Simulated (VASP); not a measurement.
SiBr5, 6 atoms in the cell. It takes space group R32 (No. 155, trigonal). Conventional cell: a = 5.568 Å, b = 5.568 Å, c = 18.752 Å, α = 90.00°, β = 90.00°, γ = 120.00°. Si (site symmetry 32) has 12 Br at 3.23 to 3.52 Å within 4.2 Å. Br (site symmetry 2) has 10 Br at 2.79 to 4.03 Å and 2 Si at 3.52 Å within 4.1 Å. Within 4.2 Å of Br (site symmetry 3) lie 3 Si at 3.23 Å and 12 Br at 3.27 to 4.03 Å. The cell was generated, and may not be a known phase.

```yaml
Program: VASP 6.6.1
Task: single point
Functional: PBE
Potentials_or_basis: VASP PAW PBE potentials, release 64 (Si, Br)
Cutoff: 500 eV
k_mesh: 3 × 3 × 3
Occupations: gaussian, width 0.2 eV
Spin: no spin polarisation
Dipole_correction: no
Further_INCAR_settings: ALGO = Normal; EDIFF = 1e-06; NBANDS = 28
```

Potentials or basis: VASP PAW PBE potentials, release 64 (Si, Br).

Run with:

```bash
$ cat potpaw_PBE.64/Si/POTCAR potpaw_PBE.64/Br/POTCAR > POTCAR
$ mpirun -np 1 vasp_std > vasp.out
```

Hardware: 1 thread of Intel(R) Xeon(R) Processor (Emerald Rapids), on a shared host.

Task: Estimate the wall time of this run.

Result: Run time: 72 s on 1 thread of Intel(R) Xeon(R) Processor (Emerald Rapids), on a shared host, peak memory 0.37 GiB. Counts: scf iterations 15, k points 6.
